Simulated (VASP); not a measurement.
Runs of VASP 6.6.1 on SnO2. The structure is that of space group Pbcn (No. 60), or close to it. The cells are those of the table. 

```tsv
cell	gap on the mesh (eV)	pressure (GPa)	largest force (eV/Å)
a = 4.609, b = 5.291, c = 5.100 Å, 12 atoms	(a)	34.1	0.56
a = 4.651, b = 5.197, c = 5.145 Å, 12 atoms	2.58	34.1	0.64
a = 4.436, b = 5.371, c = 4.908 Å, 12 atoms	3.75	60.2	0.84
a = 4.409, b = 5.784, c = 4.878 Å, 12 atoms	2.89	(b)	1.16
```

Alike in all rows: task single point; level LDA; potentials or basis VASP PAW LDA potentials, release 64 (Sn_d, O); no spin polarisation; k mesh 6 × 6 × 6; cutoff (eV) 520; smearing gaussian 0.05 eV.

Estimate the missing entries.

(a) 2.74; (b) 35.7.

Caveats: spin-orbit coupling is left out, which moves the levels of the heavy elements; the stress differs along the axes, from 30 to 41 GPa (at least some runs); the stress differs along the axes, from 27 to 46 GPa (at least some runs); the stress differs along the axes, from 58 to 64 GPa (at least some runs); the stress differs along the axes, from 23 to 47 GPa (at least some runs); forces of over 1 eV/Å act on the atoms, so gaps and moduli don't describe the material at rest (at least some runs).

A k mesh can miss the band edges, and the runs leave out spin-orbit coupling on Sn.

Cost: 4 timed runs behind this (LDA single point; inputs of 12 atoms) needed 12 to 14 min of wall time each, on one MPI rank of Intel Xeon (Emerald Rapids) or Intel Xeon 8481C. Launch command: `mpirun -np 1 vasp_std > vasp.out`. The hosts were shared, so the times are rough.
